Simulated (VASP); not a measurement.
Runs of VASP 6.6.1 on LiBr. The structure is cubic, space group Fm-3m (No. 225). The conventional cell has a = 5.479 Å, b = 5.479 Å, c = 5.479 Å, α = 90.00°, β = 90.00°, γ = 90.00°. Within 3.6 Å of Li (site symmetry m-3m) lie 6 Br at 2.74 Å. Within 3.6 Å of Br (site symmetry m-3m) lie 6 Li at 2.74 Å. 

```tsv
level	k mesh	cutoff (eV)	smearing	grid for exact exchange (PRECFOCK)	share of exact exchange	screening parameter	gap on the mesh (eV)	pressure (GPa)
PBE	2 × 2 × 2	750	gaussian 0.01 eV	-	-	-	(b)	(a)
PBE	6 × 6 × 6	750	methfessel-paxton 0.001 eV	-	-	-	4.99	0.4
PBE-based screened hybrid with 40 % exact exchange	4 × 4 × 4	650	gaussian 0.01 eV	Normal	0.4	0.5 1/Å	6.03	-0.2
PBE-based screened hybrid with 40 % exact exchange	4 × 4 × 4	650	gaussian 0.01 eV	Normal	0.4	0.2078 1/Å	6.96	-0.4
PBE	6 × 6 × 6	750	methfessel-paxton 0.2 eV	-	-	-	4.99	0.4
```

Alike in all rows: task single point; potentials or basis VASP PAW PBE potentials, release 64 (Li_sv, Br); no spin polarisation; cell as given.

**Question.** Fill in the values left out.

**Answer.** (a) 5.8; (b) 4.91.

Caveats: some runs use coarse meshes; the PAW data sets were made with another functional, which shifts forces and pressure a little (at least some runs).

A k mesh can miss the band edges, and the runs leave out spin-orbit coupling on Br.

Cost: 5 timed runs behind this (inputs of 2 atoms) needed 5.6 s to 5.8 min of wall time each (median 14 s), on one MPI rank of Intel Xeon Platinum 8375C (Ice Lake). Launch command: `mpirun -np 1 vasp_std > vasp.out`. The hosts were shared with other jobs, which can slow a run.
